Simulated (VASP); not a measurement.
# Pt (Fm-3m) in VASP: a series of runs

Pt is run at these levels: PBEsol; tasks: single point, relaxation of cell and atoms.

Everything below comes from runs of VASP 6.6.1. Logs are shortened: lines on timing, memory, paths and dates and some standing lists are left out, and cuts for length are marked.

**1. The cell of the first run**

It takes space group Fm-3m (No. 225, cubic). The conventional cell has a = 3.911 Å, b = 3.911 Å, c = 3.911 Å, α = 90.00°, β = 90.00°, γ = 90.00°. Pt (site symmetry m-3m) has 12 Pt at 2.77 Å within 3.6 Å.

**2. Single point, PBEsol**

INCAR

```
SYSTEM = Pt
  PREC = Accurate
  ENCUT = 500
  EDIFF = 1E-6
  ISMEAR = -1
  SIGMA = 0.1
  LREAL = .False.
  LASPH = .True.
  NELM = 120
  ALGO = Normal
  ISIF = 2
  LWAVE = .False.
  LCHARG = .False.
  GGA = PS
  NBANDS = 11
  GGA_COMPAT = .False.
```

KPOINTS

```
Automatic mesh
0
Gamma
  24 24 24
  0 0 0
```

POSCAR

```
Pt
1.0
    0.0000000000      1.9553945897      1.9553945897
    1.9553945897      0.0000000000      1.9553945897
    1.9553945897      1.9553945897      0.0000000000
Pt
1
Direct
    0.0000000000      0.0000000000      0.0000000000
```

Potentials or basis: VASP PAW PBE potentials, release 64 (Pt).

Run with:

```bash
cat potpaw_PBE.64/Pt/POTCAR > POTCAR
mpirun -np 1 vasp_std > vasp.out
```

OUTCAR:

```text
SYSTEM = Pt
   PREC = Accurate
   ENCUT = 500
   EDIFF = 1E-6
   ISMEAR = -1
   LREAL = .False.
   LASPH = .True.
   NELM = 120
   ISIF = 2
   GGA = PS

 ion  position               nearest neighbor table
   1  0.000  0.000  0.000-

  LATTYP: Found a face centered cubic cell.
 ALAT       =     3.9107891794

  Lattice vectors:

 A1 = (   0.0000000000,   1.9553945897,   1.9553945897)
 A2 = (   1.9553945897,   0.0000000000,   1.9553945897)
 A3 = (   1.9553945897,   1.9553945897,   0.0000000000)

Analysis of symmetry for initial positions (statically):
=====================================================================
 Subroutine PRICEL returns:
 Original cell was already a primitive cell.

 Routine SETGRP: Setting up the symmetry group for a
 face centered cubic supercell.

 Subroutine GETGRP returns: Found 48 space group operations
 (whereof 48 operations were pure point group operations)
 out of a pool of 48 trial point group operations.

The static configuration has the point symmetry O_h .

Analysis of symmetry for dynamics (positions and initial velocities):
=====================================================================
 Subroutine PRICEL returns:
 Original cell was already a primitive cell.

 Routine SETGRP: Setting up the symmetry group for a
 face centered cubic supercell.

 Subroutine GETGRP returns: Found 48 space group operations
 (whereof 48 operations were pure point group operations)
 out of a pool of 48 trial point group operations.

The dynamic configuration has the point symmetry O_h .

 Subroutine INISYM returns: Found 48 space group operations
 (whereof 48 operations are pure point group operations),
 and found     1 'primitive' translations

----------------------------------------------------------------------------------------

                                     Primitive cell

  volume of cell :      14.9532

  direct lattice vectors                    reciprocal lattice vectors
     0.000000000  1.955394590  1.955394590    -0.255702866  0.255702866  0.255702866
     1.955394590  0.000000000  1.955394590     0.255702866 -0.255702866  0.255702866
     1.955394590  1.955394590  0.000000000     0.255702866  0.255702866 -0.255702866

  length of vectors
     2.765345549  2.765345549  2.765345549     0.442890355  0.442890355  0.442890355

  position of ions in fractional coordinates (direct lattice)
     0.000000000  0.000000000  0.000000000

  ion indices of the primitive-cell ions
   primitive index   ion index
                 1           1

----------------------------------------------------------------------------------------

 KPOINTS: Automatic mesh

Automatic generation of k-mesh.
 Grid dimensions read from file:
 generate k-points for:   24   24   24

 Generating k-lattice:

  Cartesian coordinates                     Fractional coordinates (reciprocal lattice)
    -0.010654286  0.010654286  0.010654286     0.041666667  0.000000000  0.000000000
     0.010654286 -0.010654286  0.010654286     0.000000000  0.041666667  0.000000000
     0.010654286  0.010654286 -0.010654286     0.000000000  0.000000000  0.041666667

  Length of vectors
     0.018453765  0.018453765  0.018453765

  Shift w.r.t. Gamma in fractional coordinates (k-lattice)
     0.000000000  0.000000000  0.000000000

 Subroutine IBZKPT returns following result:
 ===========================================

 Found    413 irreducible k-points:

 Following reciprocal coordinates:
            Coordinates               Weight
  0.000000  0.000000  0.000000      1.000000
  0.041667  0.000000  0.000000      8.000000
  0.083333  0.000000  0.000000      8.000000
  0.125000  0.000000  0.000000      8.000000
  0.166667  0.000000  0.000000      8.000000
  0.208333  0.000000  0.000000      8.000000
[... 16 lines left out ...]
  0.416667  0.041667  0.000000     24.000000
  0.458333  0.041667  0.000000     24.000000
 [... further k-points ...]
   k-points           NKPTS =    413   k-points in BZ     NKDIM =    413   number of bands    NBANDS=     11
   number of dos      NEDOS =    301   number of ions     NIONS =      1
   total plane-waves  NPLWV =   8000
   dimension x,y,z NGX =    20 NGY =   20 NGZ =   20
   dimension x,y,z NGXF=    40 NGYF=   40 NGZF=   40
   ions per type =               1
   NGX,Y,Z   is equivalent  to a cutoff of  12.02, 12.02, 12.02 a.u.
   NGXF,Y,Z  is equivalent  to a cutoff of  24.05, 24.05, 24.05 a.u.
 SYSTEM =  Pt
   PREC   = accura    normal or accurate (medium, high low for compatibility)
   ISTART =      0    job   : 0-new  1-cont  2-samecut
   ICHARG =      2    charge: 1-file 2-atom 10-const
   ISPIN  =      1    spin polarized calculation?
   LNONCOLLINEAR =      F non collinear calculations
   LSORBIT =      F    spin-orbit coupling
   LASPH  =      T    aspherical Exc in radial PAW
   ENCUT  =  500.0 eV  36.75 Ry    6.06 a.u.   5.04  5.04  5.04*2*pi/ulx,y,z
   NELM   =    120;   NELMIN=  2; NELMDL= -5     # of ELM steps
   EDIFF  = 0.1E-05   stopping-criterion for ELM
   LREAL  =      F    real-space projection
   EDIFFG = 0.1E-04   stopping-criterion for IOM
   NSW    =      0    number of steps for IOM
   IBRION =     -1    ionic relax: 0-MD 1-quasi-New 2-CG
   NFREE  =      0    steps in history (QN), initial steepest desc. (CG)
   ISIF   =      2    stress and relaxation
   ISYM   =      2    0-nonsym 1-usesym 2-fastsym
   POTIM  = 0.5000    time-step for ionic-motion
   TEBEG  =    0.0;   TEEND  =   0.0 temperature during run
   PSTRESS=    0.0 pullay stress
   NELECT =      10.0000    total number of electrons
   NUPDOWN=      -1.0000    fix difference up-down
   EMIN   =  10.00;   EMAX   =-10.00  energy-range for DOS
   EFERMI =   0.00;   METHOD = LEGACY
   ISMEAR =    -1;   SIGMA  =   0.10  broadening in eV -4-tet -1-fermi 0-gaus
   EFERMI_NEDOS =   21; number of points for ismear=-14 and -15
   IALGO  =     38    algorithm
   IMIX   =      4    mixing-type and parameters
     AMIX     =   0.40;   BMIX     =  1.00
     AMIX_MAG =   1.60;   BMIX_MAG =  1.00
  volume/ion in A,a.u.               =      14.95       100.91
  Fermi-wavevector in a.u.,A,eV,Ry     =   1.431629  2.705386 27.885970  2.049561
  Thomas-Fermi vector in A             =   2.551345
   LORBIT       =      0    0 simple, 1 ext, 2 COOP (PROOUT), +10 PAW based schemes
   GGA     = PS    functional components
   LHFCALC =     F    Hartree Fock is set to
   AEXX    =    0.0000 exact exchange contribution
   IVDW    =     0    specifies the selected vdW correction
   LEPSILON=     F    determine dielectric tensor
   LRPA    =     F    only Hartree local field effects (RPA)
 non-spin polarized calculation
  energy-cutoff  :      500.00
  volume of cell :       14.95
 maximum number of plane-waves:       392
   NGX =  9   NGY =  9   NGZ =  9

 number of electron      10.0000000 magnetization

 Free energy of the ion-electron system (eV)
  ---------------------------------------------------
  ext. energy  EPLUGINS =         0.00000000
  ---------------------------------------------------
  free energy    TOTEN  =        -6.99278146 eV

  energy without entropy =       -6.93866273  energy(sigma->0) =       -6.96572209

 E-fermi :  11.2692     XC(G=0): -13.6785

 val. band max:       11.2683253718   @ k =  -0.4167   0.3333   0.0417
 cond. band min:      11.2697874809   @ k =  -0.2500   0.4167   0.1667
 fundamental gap:      0.0014621092
 Fermi energy:        11.2691585920

 k-point     1 :       0.0000    0.0000    0.0000
  band No.  band energies     occupation
      1       0.8685      2.00000
      2       7.4047      2.00000
      3       7.4047      2.00000
      4       7.4047      2.00000
      5       9.6136      2.00000
      6       9.6136      2.00000
      7      25.8615      0.00000
      8      30.8666      0.00000
      9      30.8666      0.00000
     10      30.8666      0.00000
     11      36.1958      0.00000

 k-point     2 :       0.0417    0.0000    0.0000
  band No.  band energies     occupation
      1       0.9393      2.00000
      2       7.3717      2.00000
      3       7.4335      2.00000
      4       7.4335      2.00000
      5       9.5966      2.00000
      6       9.5966      2.00000
      7      25.9741      0.00000
      8      30.4650      0.00000
      9      30.9763      0.00000
     10      30.9763      0.00000
     11      36.6463      0.00000

 k-point     3 :       0.0833    0.0000    0.0000
  band No.  band energies     occupation
      1       1.1485      2.00000
      2       7.2810      2.00000
      3       7.5141      2.00000
      4       7.5141      2.00000
      5       9.5537      2.00000
      6       9.5537      2.00000
      7      26.2954      0.00000
      8      29.5298      0.00000
      9      31.3001      0.00000
     10      31.3001      0.00000
     11      37.5875      0.00000

 k-point     4 :       0.1250    0.0000    0.0000
  band No.  band energies     occupation
      1       1.4847      2.00000
      2       7.1555      2.00000
      3       7.6274      2.00000
      4       7.6274      2.00000
      5       9.5090      2.00000
      6       9.5090      2.00000
      7      26.7708      0.00000
      8      28.3915      0.00000
      9      31.8207      0.00000
     10      31.8207      0.00000
     11      37.5784      0.00000

 k-point     5 :       0.1667    0.0000    0.0000
  band No.  band energies     occupation
      1       1.9253      2.00000
      2       7.0331      2.00000
      3       7.7377      2.00000
      4       7.7377      2.00000
      5       9.5038      2.00000
      6       9.5038      2.00000
      7      27.1645      0.00000
      8      27.3050      0.00000
      9      32.5069      0.00000
     10      32.5069      0.00000
     11      36.2694      0.00000

 k-point     6 :       0.2083    0.0000    0.0000
  band No.  band energies     occupation
      1       2.4305      2.00000
      2       6.9682      2.00000
      3       7.7994      2.00000
      4       7.7994      2.00000
      5       9.5878      2.00000
      6       9.5878      2.00000
      7      25.9100      0.00000
      8      27.6594      0.00000
      9      33.2959      0.00000
     10      33.2959      0.00000
     11      35.1711      0.00000

 k-point     7 :       0.2500    0.0000    0.0000
  band No.  band energies     occupation
      1       2.9348      2.00000
      2       7.0359      2.00000
      3       7.7863      2.00000
      4       7.7863      2.00000
      5       9.7872      2.00000
      6       9.7872      2.00000
      7      24.5665      0.00000
      8      27.6390      0.00000
      9      33.9701      0.00000
     10      33.9701      0.00000
     11      34.8184      0.00000

 k-point     8 :       0.2917    0.0000    0.0000
  band No.  band energies     occupation
      1       3.3522      2.00000
      2       7.3243      2.00000
      3       7.7116      2.00000
      4       7.7116      2.00000
      5      10.0817      1.99999
      6      10.0817      1.99999
      7      23.1229      0.00000
      8      27.2215      0.00000
      9      33.7114      0.00000
     10      33.7114      0.00000
     11      35.3002      0.00000
[... 141 lines left out ...]
 k-point    19 :       0.2500    0.0417    0.0000
  band No.  band energies     occupation
      1       2.8312      2.00000
      2       6.9185      2.00000
      3       7.8070      2.00000
      4       7.8488      2.00000
      5       9.5140      2.00000
      6       9.9323      2.00000
      7      25.0766      0.00000
      8      27.7822      0.00000
      9      32.8068      0.00000
     10      33.9591      0.00000
     11      34.9232      0.00000

 k-point    20 :       0.2917    0.0417    0.0000
  band No.  band energies     occupation
      1       3.2879      2.00000
      2       7.1075      2.00000
      3       7.7254      2.00000
      4       7.7962      2.00000
      5       9.8180      2.00000
      6      10.2003      1.99995
      7      23.6570      0.00000
      8      27.4705      0.00000
      9      32.7553      0.00000
     10      34.0647      0.00000
     11      35.2548      0.00000

 k-point    21 :       0.3333    0.0417    0.0000
  band No.  band energies     occupation
      1       3.6091      2.00000
      2       7.5289      2.00000
      3       7.6294      2.00000
      4       7.7031      2.00000
      5      10.2078      1.99995
      6      10.5172      1.99892
      7      22.1405      0.00000
      8      26.9232      0.00000
      9      32.1229      0.00000
     10      33.3261      0.00000
     11      36.0118      0.00000

 k-point    22 :       0.3750    0.0417    0.0000
  band No.  band energies     occupation
      1       3.7788      2.00000
      2       7.4846      2.00000
      3       7.5981      2.00000
      4       8.2348      2.00000
      5      10.6405      1.99629
      6      10.8328      1.97487
      7      20.5869      0.00000
      8      26.3774      0.00000
      9      31.3391      0.00000
     10      32.2605      0.00000
     11      37.2491      0.00000

 k-point    23 :       0.4167    0.0417    0.0000
  band No.  band energies     occupation
      1       3.8434      2.00000
      2       7.3880      2.00000
      3       7.5029      2.00000
      4       9.0280      2.00000
      5      11.0875      1.72029
      6      11.0975      1.69540
      7      19.1041      0.00000
      8      25.9447      0.00000
      9      30.6820      0.00000
     10      31.3015      0.00000
     11      38.3537      0.00000

 k-point    24 :       0.4583    0.0417    0.0000
  band No.  band energies     occupation
      1       3.8583      2.00000
      2       7.3227      2.00000
      3       7.4318      2.00000
      4       9.7358      2.00000
      5      11.2680      1.00586
      6      11.5248      0.14404
      7      17.8634      0.00000
      8      25.6596      0.00000
      9      30.2727      0.00000
     10      30.5750      0.00000
     11      39.1085      0.00000

 [... further k-points ...]
[... 5 lines left out ...]
  --------------------------------------------------------------------------------------
  -------------------------------------------------------------------------------------
  Total        0.1491083      0.1491083      0.1491083      0.0000000      0.0000000      0.0000000
  in kB       15.9764121     15.9764121     15.9764121      0.0000000      0.0000000      0.0000000
  external PRESSURE =      15.9764121 kB  Pullay stress =       0.0000000 kB

 VOLUME and BASIS-vectors are now :
 -----------------------------------------------------------------------------
  energy-cutoff  :      500.00
  volume of cell :       14.95
      direct lattice vectors                 reciprocal lattice vectors
     0.000000000  1.955394590  1.955394590    -0.255702866  0.255702866  0.255702866
     1.955394590  0.000000000  1.955394590     0.255702866 -0.255702866  0.255702866
     1.955394590  1.955394590  0.000000000     0.255702866  0.255702866 -0.255702866

 POSITION                                       TOTAL-FORCE (eV/Angst)
 -----------------------------------------------------------------------------------
      0.00000      0.00000      0.00000        -0.000000     -0.000000     -0.000000
 -----------------------------------------------------------------------------------
    total drift:                                0.000000      0.000000     -0.000000

  FREE ENERGIE OF THE ION-ELECTRON SYSTEM (eV)
  ---------------------------------------------------
  free  energy   TOTEN  =        -6.9927814578 eV

  energy  without entropy=       -6.9386627256  energy(sigma->0) =       -6.96572209
```

Wall time 41 s (1 thread of Intel Xeon 8259CL, shared host); peak memory 0.18 GiB.

What came out:

```yaml
Free_energy: -6.9928 eV
Pressure: 1.6 GPa
Band_gap_on_the_k_mesh: zero (bands 5 and 6 overlap by 2.27 eV)
```

Caveat: the PAW data sets were made with another functional, which shifts forces and pressure a little; spin-orbit coupling is left out, which moves the levels of the heavy elements.

**3. Relaxation of cell and atoms, PBEsol, target pressure 2 GPa, at which the enthalpy is minimised**

This run uses another cell than the first one, of 15.06 Å³/atom.

INCAR

```
PREC = Accurate
ENCUT = 500
EDIFF = 1E-7
ISMEAR = -1
SIGMA = 0.1
LREAL = F
LASPH = T
NELM = 120
ALGO = Normal
ISIF = 3
LWAVE = F
LCHARG = F
GGA = PS
IBRION = 2
NSW = 100
EDIFFG = -0.002
PSTRESS = 20.0
GGA_COMPAT = F
NELMIN = 4
```

KPOINTS

```
Automatic mesh
0
Gamma
  24 24 24
```

POSCAR

```
Pt
1.0
    0.0000000000      1.9598939866      1.9598939866
    1.9598939866      0.0000000000      1.9598939866
    1.9598939866      1.9598939866      0.0000000000
Pt
1
Direct
    0.0000000000      0.0000000000      0.0000000000
```

Potentials or basis: VASP PAW PBE potentials, release 64 (Pt).

Run with:

```bash
cat potpaw_PBE.64/Pt/POTCAR > POTCAR
mpirun -np 1 vasp_std > vasp.out
```

Run time: 76 s. Hardware: 1 thread of Intel Xeon 8259CL, shared host; peak memory 0.18 GiB.

The run converged. Its results:

| Property | Result |
| --- | --- |
| Free energy | -6.9927 eV |
| Relaxed volume | 14.93 Å³/atom |
| Relaxed cell | a = 2.764 Å, b = 2.764 Å, c = 2.764 Å, α = 60.00°, β = 60.00°, γ = 60.00° |
| Space group after relaxing (to 0.1 Å) | Fm-3m (No. 225) |
| Energy change on relaxing (the run minimises the enthalpy) | +0.6 meV/atom |
| Ionic steps | 3 |
| Pressure after relaxing | 2.0 GPa |
| Band gap on the k mesh | zero (bands 5 and 6 overlap by 2.27 eV) |

Step by step:
| step | energy change (eV) | largest force (eV/Å) | pressure (GPa) | volume (Å³) |
| --- | --- | --- | --- | --- |
| 1 | 0.0000 | 0.0000 | -0.41 | 15.06 |
| 2 | 0.0138 | 0.0000 | 9.87 | 14.57 |
| 3 | 0.0006 | 0.0000 | 1.98 | 14.93 |

Final structure:
```yaml
crystal:
  lattice:
    - [0.00000, 1.95453, 1.95453]
    - [1.95453, 0.00000, 1.95453]
    - [1.95453, 1.95453, 0.00000]
  atoms:
    - { symbol: Pt, position: [0.00000, 0.00000, 0.00000] }
```

Levels at points of the mesh, in eV from the Fermi level:
```tsv
k point	band 2	band 3	band 4	band 5	band 6	band 7	band 8	band 9
(0.00, 0.00, 0.00)	-3.87	-3.87	-3.87	-1.66	-1.66	14.59	19.60	19.60
(0.50, 0.00, 0.00)	-3.93	-3.93	-0.60	0.04	0.04	5.87	14.14	19.00
(0.50, 0.50, 0.00)	-6.76	0.01	0.50	0.50	1.68	8.93	11.36	11.36
```

Caveat: the cell is relaxed towards a set pressure, so the run minimises the enthalpy, not the energy; the PAW data sets were made with another functional, which shifts forces and pressure a little; spin-orbit coupling is left out, which moves the levels of the heavy elements.
